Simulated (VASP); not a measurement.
# Tl (R-3m) in VASP: notebook

Tl is run at these levels: PBE; tasks: single point.

Program: VASP 6.6.1. These are calculated values, not measurements. Logs are shortened: lines on timing, memory, paths and dates and some standing lists are left out, and cuts for length are marked.

### Step 1. The cell of the first run

Symmetry: R-3m, No. 166, trigonal system. Conventional cell: a = 3.586 Å, b = 3.586 Å, c = 24.885 Å, α = 90.00°, β = 90.00°, γ = 120.00°. Within 4.5 Å of Tl (site symmetry 3m) lie 12 Tl at 3.40 to 3.59 Å. Tl (site symmetry -3m) has 12 Tl at 3.48 to 3.59 Å within 4.6 Å.

### Step 2. Single point, PBE

Contents of INCAR:

```
SYSTEM = Tl
PREC     = Accurate       ! precision mode
ENCUT    = 520            ! plane-wave cutoff, eV
EDIFF    = 1E-6           ! SCF threshold, eV
ISMEAR   = -1             ! smearing method
SIGMA    = 0.05           ! smearing width, eV
LREAL    = .False.        ! projectors in reciprocal space
LASPH    = .True.         ! aspherical terms in the spheres
NELM     = 100            ! most SCF steps
ALGO     = Fast           ! electronic algorithm
ISIF     = 2              ! what is computed and relaxed
LWAVE    = .False.        ! write WAVECAR
LCHARG   = .False.        ! write CHGCAR
GGA      = PE             ! functional
NBANDS   = 26             ! bands
```

Contents of KPOINTS:

```
regular mesh
0
Gamma
  9 9 9
  0 0 0
```

Contents of POSCAR:

```
Tl
1.0
    1.7928472343      1.0351008334      8.2949906737
   -1.7928472343      1.0351008334      8.2949906737
    0.0000000000     -2.0702016667      8.2949906737
Tl
3
Direct
    0.7790593400      0.7790593400      0.7790593400
    0.2209406600      0.2209406600      0.2209406600
    0.0000000000      0.0000000000      0.0000000000
```

Potentials or basis: VASP PAW PBE potentials, release 64 (Tl_d).

On the command line:

```sh
$ cat potpaw_PBE.64/Tl_d/POTCAR > POTCAR
$ mpirun -np 1 vasp_std > vasp.out
```

OUTCAR:

```text
SYSTEM = Tl
   PREC = Accurate
   ENCUT = 520
   EDIFF = 1E-6
   ISMEAR = -1
   LREAL = .False.
   LASPH = .True.
   NELM = 100
   ISIF = 2
   GGA = PE

 ion  position               nearest neighbor table
   1  0.779  0.779  0.779-   2 3.40   2 3.40   2 3.40   3 3.48   3 3.48   3 3.48
   2  0.221  0.221  0.221-   1 3.40   1 3.40   1 3.40   3 3.48   3 3.48   3 3.48
   3  0.000  0.000  0.000-   1 3.48   1 3.48   2 3.48   2 3.48   1 3.48   2 3.48

  LATTYP: Found a trigonal (rhomboedric) cell.
 ALAT       =     8.5494213382
 COS(alpha) =     0.9120485254

  Lattice vectors:

 A1 = (   1.7928472343,   1.0351008334,   8.2949906737)
 A2 = (  -1.7928472343,   1.0351008334,   8.2949906737)
 A3 = (   0.0000000000,  -2.0702016667,   8.2949906737)

Analysis of symmetry for initial positions (statically):
=====================================================================
 Subroutine PRICEL returns:
 Original cell was already a primitive cell.

 Routine SETGRP: Setting up the symmetry group for a
 trigonal (rhombohedral) supercell.

 Subroutine GETGRP returns: Found 12 space group operations
 (whereof 12 operations were pure point group operations)
 out of a pool of 12 trial point group operations.

The static configuration has the point symmetry D_3d.

Analysis of symmetry for dynamics (positions and initial velocities):
=====================================================================
 Subroutine PRICEL returns:
 Original cell was already a primitive cell.

 Routine SETGRP: Setting up the symmetry group for a
 trigonal (rhombohedral) supercell.

 Subroutine GETGRP returns: Found 12 space group operations
 (whereof 12 operations were pure point group operations)
 out of a pool of 12 trial point group operations.

The dynamic configuration has the point symmetry D_3d.

 Subroutine INISYM returns: Found 12 space group operations
 (whereof 12 operations are pure point group operations),
 and found     1 'primitive' translations

----------------------------------------------------------------------------------------

                                     Primitive cell

  volume of cell :      92.3620

  direct lattice vectors                    reciprocal lattice vectors
     1.792847234  1.035100833  8.294990674     0.278886003  0.161014909  0.040184895
    -1.792847234  1.035100833  8.294990674    -0.278886003  0.161014909  0.040184895
     0.000000000 -2.070201667  8.294990674     0.000000000 -0.322029818  0.040184895

  length of vectors
     8.549421338  8.549421338  8.549421338     0.324527394  0.324527394  0.324527394

  position of ions in fractional coordinates (direct lattice)
     0.779059340  0.779059340  0.779059340
     0.220940660  0.220940660  0.220940660
     0.000000000  0.000000000  0.000000000

  ion indices of the primitive-cell ions
   primitive index   ion index
                 1           1
                 2           2
                 3           3

----------------------------------------------------------------------------------------

 KPOINTS: regular mesh

Automatic generation of k-mesh.
 Grid dimensions read from file:
 generate k-points for:    9    9    9

 Generating k-lattice:

  Cartesian coordinates                     Fractional coordinates (reciprocal lattice)
     0.030987334  0.017890545  0.004464988     0.111111111  0.000000000  0.000000000
    -0.030987334  0.017890545  0.004464988     0.000000000  0.111111111  0.000000000
     0.000000000 -0.035781091  0.004464988    -0.000000000 -0.000000000  0.111111111

  Length of vectors
     0.036058599  0.036058599  0.036058599

  Shift w.r.t. Gamma in fractional coordinates (k-lattice)
     0.000000000  0.000000000  0.000000000

 Subroutine IBZKPT returns following result:
 ===========================================

 Found     85 irreducible k-points:

 Following reciprocal coordinates:
            Coordinates               Weight
  0.000000  0.000000  0.000000      1.000000
  0.111111  0.000000  0.000000      6.000000
  0.222222  0.000000  0.000000      6.000000
  0.333333  0.000000  0.000000      6.000000
  0.444444  0.000000  0.000000      6.000000
  0.111111  0.111111  0.000000      6.000000
[... 16 lines left out ...]
 -0.333333  0.333333  0.000000      6.000000
  0.444444  0.444444  0.000000      6.000000
 [... further k-points ...]
   k-points           NKPTS =     85   k-points in BZ     NKDIM =     85   number of bands    NBANDS=     26
   number of dos      NEDOS =    301   number of ions     NIONS =      3
   total plane-waves  NPLWV = 262144
   dimension x,y,z NGX =    64 NGY =   64 NGZ =   64
   dimension x,y,z NGXF=   128 NGYF=  128 NGZF=  128
   ions per type =               3
   NGX,Y,Z   is equivalent  to a cutoff of  12.44, 12.44, 12.44 a.u.
   NGXF,Y,Z  is equivalent  to a cutoff of  24.89, 24.89, 24.89 a.u.
 SYSTEM =  Tl
   PREC   = accura    normal or accurate (medium, high low for compatibility)
   ISTART =      0    job   : 0-new  1-cont  2-samecut
   ICHARG =      2    charge: 1-file 2-atom 10-const
   ISPIN  =      1    spin polarized calculation?
   LNONCOLLINEAR =      F non collinear calculations
   LSORBIT =      F    spin-orbit coupling
   LASPH  =      T    aspherical Exc in radial PAW
   ENCUT  =  520.0 eV  38.22 Ry    6.18 a.u.  15.90 15.90 15.90*2*pi/ulx,y,z
   NELM   =    100;   NELMIN=  2; NELMDL= -5     # of ELM steps
   EDIFF  = 0.1E-05   stopping-criterion for ELM
   LREAL  =      F    real-space projection
   EDIFFG = 0.1E-04   stopping-criterion for IOM
   NSW    =      0    number of steps for IOM
   IBRION =     -1    ionic relax: 0-MD 1-quasi-New 2-CG
   NFREE  =      0    steps in history (QN), initial steepest desc. (CG)
   ISIF   =      2    stress and relaxation
   ISYM   =      2    0-nonsym 1-usesym 2-fastsym
   POTIM  = 0.5000    time-step for ionic-motion
   TEBEG  =    0.0;   TEEND  =   0.0 temperature during run
   PSTRESS=    0.0 pullay stress
   NELECT =      39.0000    total number of electrons
   NUPDOWN=      -1.0000    fix difference up-down
   EMIN   =  10.00;   EMAX   =-10.00  energy-range for DOS
   EFERMI =   0.00;   METHOD = LEGACY
   ISMEAR =    -1;   SIGMA  =   0.05  broadening in eV -4-tet -1-fermi 0-gaus
   EFERMI_NEDOS =   21; number of points for ismear=-14 and -15
   IALGO  =     68    algorithm
   IMIX   =      4    mixing-type and parameters
     AMIX     =   0.40;   BMIX     =  1.00
     AMIX_MAG =   1.60;   BMIX_MAG =  1.00
  volume/ion in A,a.u.               =      30.79       207.76
  Fermi-wavevector in a.u.,A,eV,Ry     =   1.228189  2.320941 20.523696  1.508449
  Thomas-Fermi vector in A             =   2.363124
   LORBIT       =      0    0 simple, 1 ext, 2 COOP (PROOUT), +10 PAW based schemes
   GGA     = PE    functional components
   LHFCALC =     F    Hartree Fock is set to
   AEXX    =    0.0000 exact exchange contribution
   IVDW    =     0    specifies the selected vdW correction
   LEPSILON=     F    determine dielectric tensor
   LRPA    =     F    only Hartree local field effects (RPA)
 non-spin polarized calculation
 RMM-DIIS sequential band-by-band and
  energy-cutoff  :      520.00
  volume of cell :       92.36
 maximum number of plane-waves:      2536
   NGX = 31   NGY = 31   NGZ = 31

 number of electron      38.9999996 magnetization

 Free energy of the ion-electron system (eV)
  ---------------------------------------------------
  ext. energy  EPLUGINS =         0.00000000
  ---------------------------------------------------
  free energy    TOTEN  =        -6.64353599 eV

  energy without entropy =       -6.62699923  energy(sigma->0) =       -6.63526761

 E-fermi :   5.8796     XC(G=0):  -9.8237

 val. band max:        5.8736734489   @ k =  -0.1111   0.4444   0.1111
 cond. band min:       5.8899454047   @ k =   0.3333   0.2222   0.0000
 fundamental gap:      0.0162719558
 Fermi energy:         5.8796208366

 k-point     1 :       0.0000    0.0000    0.0000
  band No.  band energies     occupation
      1      -5.7885      2.00000
      2      -5.7541      2.00000
      3      -5.7076      2.00000
      4      -5.7076      2.00000
      5      -5.6662      2.00000
      6      -5.6662      2.00000
[... 18 lines left out ...]
     25      14.9674      0.00000
     26      14.9696      0.00000

 k-point     2 :       0.1111    0.0000    0.0000
  band No.  band energies     occupation
      1      -5.7825      2.00000
      2      -5.7484      2.00000
      3      -5.7046      2.00000
      4      -5.6851      2.00000
      5      -5.6838      2.00000
      6      -5.6345      2.00000
[... 18 lines left out ...]
     25      13.5257      0.00000
     26      15.0595      0.00000

 k-point     3 :       0.2222    0.0000    0.0000
  band No.  band energies     occupation
      1      -5.8245      2.00000
      2      -5.7892      2.00000
      3      -5.7076      2.00000
      4      -5.6759      2.00000
      5      -5.6595      2.00000
      6      -5.6523      2.00000
[... 18 lines left out ...]
     25      11.7821      0.00000
     26      13.9092      0.00000

 k-point     4 :       0.3333    0.0000    0.0000
  band No.  band energies     occupation
      1      -5.8812      2.00000
      2      -5.8356      2.00000
      3      -5.7866      2.00000
      4      -5.7240      2.00000
      5      -5.7091      2.00000
      6      -5.6815      2.00000
[... 18 lines left out ...]
     25      10.7868      0.00000
     26      12.6567      0.00000
[... 496 lines left out ...]
      1      -5.8599      2.00000
      2      -5.8208      2.00000
      3      -5.7635      2.00000
      4      -5.7290      2.00000
      5      -5.6530      2.00000
      6      -5.6219      2.00000
[... 18 lines left out ...]
     25       8.9615      0.00000
     26      10.8533      0.00000

 k-point    23 :      -0.3333    0.3333    0.0000
  band No.  band energies     occupation
      1      -5.8690      2.00000
      2      -5.7786      2.00000
      3      -5.7784      2.00000
      4      -5.6835      2.00000
      5      -5.6485      2.00000
      6      -5.5592      2.00000
[... 18 lines left out ...]
     25       9.7491      0.00000
     26      10.8370      0.00000

 k-point    24 :       0.4444    0.4444    0.0000
  band No.  band energies     occupation
      1      -5.9481      2.00000
      2      -5.8952      2.00000
      3      -5.7651      2.00000
      4      -5.7580      2.00000
      5      -5.6924      2.00000
      6      -5.6612      2.00000
[... 18 lines left out ...]
     25      11.8967      0.00000
     26      12.2638      0.00000

 [... further k-points ...]

------------------------ aborting loop because EDIFF is reached ----------------------------------------

  FORCE on cell =-STRESS in cart. coord.  units (eV):
  Direction    XX          YY          ZZ          XY          YZ          ZX
  --------------------------------------------------------------------------------------
  -------------------------------------------------------------------------------------
  Total        0.2542557      0.2542557      0.4648622      0.0000000      0.0000000     -0.0000000
  in kB        4.4105037      4.4105037      8.0638368      0.0000000      0.0000000     -0.0000000
  external PRESSURE =       5.6282814 kB  Pullay stress =       0.0000000 kB

 VOLUME and BASIS-vectors are now :
 -----------------------------------------------------------------------------
  energy-cutoff  :      520.00
  volume of cell :       92.36
      direct lattice vectors                 reciprocal lattice vectors
     1.792847234  1.035100833  8.294990674     0.278886003  0.161014909  0.040184895
    -1.792847234  1.035100833  8.294990674    -0.278886003  0.161014909  0.040184895
     0.000000000 -2.070201667  8.294990674     0.000000000 -0.322029818  0.040184895

 POSITION                                       TOTAL-FORCE (eV/Angst)
 -----------------------------------------------------------------------------------
      0.00000      0.00000     19.38687         0.000000     -0.000000     -0.015968
      0.00000      0.00000      5.49810         0.000000      0.000000      0.015968
      0.00000      0.00000      0.00000         0.000000      0.000000     -0.000000
 -----------------------------------------------------------------------------------
    total drift:                                0.000000     -0.000000      0.000000

  FREE ENERGIE OF THE ION-ELECTRON SYSTEM (eV)
  ---------------------------------------------------
  free  energy   TOTEN  =        -6.6435359869 eV

  energy  without entropy=       -6.6269992293  energy(sigma->0) =       -6.63526761
```

It took 23 min on 1 thread of Oxide Virtual Turin-like, shared host; peak memory 0.61 GiB.

Results:

- Free energy: -6.6435 eV
- Pressure: 0.6 GPa
- Largest force: 0.016 eV/Å
- Band gap on the k mesh: zero (an odd number of electrons rules out a gap without spin polarisation)

Forces on the atoms (eV/Å):
```
Tl   0.000  0.000 -0.016
Tl   0.000  0.000  0.016
Tl   0.000  0.000  0.000
```

Stress tensor (GPa, compression positive):
```
0.44 0.00 0.00
0.00 0.44 0.00
0.00 0.00 0.81
```

Caveat: spin-orbit coupling is left out, which moves the levels of the heavy elements.

### Step 3. Single point, PBE

This run uses another cell than the first one, of 31.39 Å³/atom.

Contents of INCAR:

```
SYSTEM = Tl
PREC = Accurate ; ENCUT = 520
EDIFF = 1E-6 ; ISMEAR = -1
SIGMA = 0.05 ; LREAL = .False.
LASPH = .True. ; NELM = 60
ALGO = Fast ; ISIF = 2
LWAVE = .False. ; LCHARG = .False.
GGA = PE ; NBANDS = 26
```

KPOINTS is that of step 2.

Contents of POSCAR:

```
Tl
1.0
    1.8044894257      1.0418224557      8.3488557588
   -1.8044894257      1.0418224557      8.3488557588
    0.0000000000     -2.0836449114      8.3488557588
Tl
3
Direct
    0.7790593400      0.7790593400      0.7790593400
    0.2209406600      0.2209406600      0.2209406600
    0.0000000000      0.0000000000      0.0000000000
```

Potentials or basis: VASP PAW PBE potentials, release 64 (Tl_d).

On the command line:

```sh
$ cat potpaw_PBE.64/Tl_d/POTCAR > POTCAR
$ mpirun -np 1 vasp_std > vasp.out
```

It took 22 min on 1 thread of Oxide Virtual Turin-like, shared host; peak memory 0.61 GiB.

Results (log left out):

- Free energy: -6.6477 eV
- Pressure: 0.0 GPa
- Largest force: 0.008 eV/Å
- Band gap on the k mesh: zero (an odd number of electrons rules out a gap without spin polarisation)

Forces on the atoms (eV/Å):
```
Tl   0.000  0.000 -0.008
Tl   0.000  0.000  0.008
Tl   0.000  0.000  0.000
```

Stress tensor (GPa, compression positive):
```
-0.07  0.00  0.00
 0.00 -0.07  0.00
 0.00  0.00  0.20
```

Levels at points of the mesh, in eV from the Fermi level:
| k point | band 15 | band 16 | band 17 | band 18 | band 19 | band 20 | band 21 | band 22 | band 23 | band 24 |
| --- | --- | --- | --- | --- | --- | --- | --- | --- | --- | --- |
| (0.00, 0.00, 0.00) | -11.19 | -9.50 | -7.14 | -6.99 | 0.90 | 0.99 | 7.33 | 7.33 | 7.43 | 7.43 |

Caveat: spin-orbit coupling is left out, which moves the levels of the heavy elements.

### Step 4. Single point, PBE

This run uses another cell than the first one, of 31.99 Å³/atom.

Contents of INCAR:

```
PREC = Accurate ; ENCUT = 520
EDIFF = 1E-7 ; ISMEAR = -1
SIGMA = 0.05 ; LREAL = F
LASPH = T ; NELM = 100
ALGO = Fast ; ISIF = 2
LWAVE = F ; LCHARG = F
GGA = PE ; NBANDS = 26
```

Contents of KPOINTS:

```
Automatic mesh
0
Gamma
  9 9 9
```

Contents of POSCAR:

```
Tl
1.0
    1.8159832988      1.0484584464      8.4020346178
   -1.8159832988      1.0484584464      8.4020346178
    0.0000000000     -2.0969168928      8.4020346178
Tl
3
Direct
    0.7790593400      0.7790593400      0.7790593400
    0.2209406600      0.2209406600      0.2209406600
    0.0000000000      0.0000000000      0.0000000000
```

On the command line:

```sh
$ cat potpaw_PBE.64/Tl_d/POTCAR > POTCAR
$ mpirun -np 1 vasp_std > vasp.out
```

Run time: 22 min. Hardware: 1 thread of Oxide Virtual Turin-like, shared host; peak memory 0.61 GiB.

It converged, with:

* Free energy: -6.6461 eV
* Pressure: -0.5 GPa
* Band gap on the k mesh: zero (an odd number of electrons rules out a gap without spin polarisation)

Stress tensor (GPa, compression positive):
```
-0.52  0.00  0.00
 0.00 -0.52  0.00
 0.00  0.00 -0.33
```

Levels at points of the mesh, in eV from the Fermi level:
| k point | band 15 | band 16 | band 17 | band 18 | band 19 | band 20 | band 21 | band 22 | band 23 | band 24 |
| --- | --- | --- | --- | --- | --- | --- | --- | --- | --- | --- |
| (0.00, 0.00, 0.00) | -11.19 | -9.39 | -7.08 | -6.93 | 0.87 | 0.95 | 7.20 | 7.20 | 7.31 | 7.31 |

Caveat: spin-orbit coupling is left out, which moves the levels of the heavy elements.

### Step 5. The runs side by side

| cell | further INCAR settings | gap on the mesh (eV) | pressure (GPa) | largest force (eV/Å) |
| --- | --- | --- | --- | --- |
| a = 8.549 Å, angles 24.2°, 3 atoms | ALGO = Fast; EDIFF = 1e-06; NBANDS = 26 | none | 0.6 | 0.02 |
| a = 8.605 Å, angles 24.2°, 3 atoms | ALGO = Fast; EDIFF = 1e-06; NBANDS = 26 | none | 0.0 | 0.01 |
| a = 8.660 Å, angles 24.2°, 3 atoms | ALGO = Fast; EDIFF = 1e-07; NBANDS = 26 | none | -0.5 | - |

Alike in all rows: task single point; level PBE; potentials or basis VASP PAW PBE potentials, release 64 (Tl_d); no spin polarisation; k mesh 9 × 9 × 9; cutoff (eV) 520; smearing fermi-dirac 0.05 eV.

Caveats: spin-orbit coupling is left out, which moves the levels of the heavy elements.

Total energies depend on the potentials used, so only differences within one code and one set of settings carry meaning.

The gap in the log of VASP goes by the Fermi energy; the results here count the filled bands.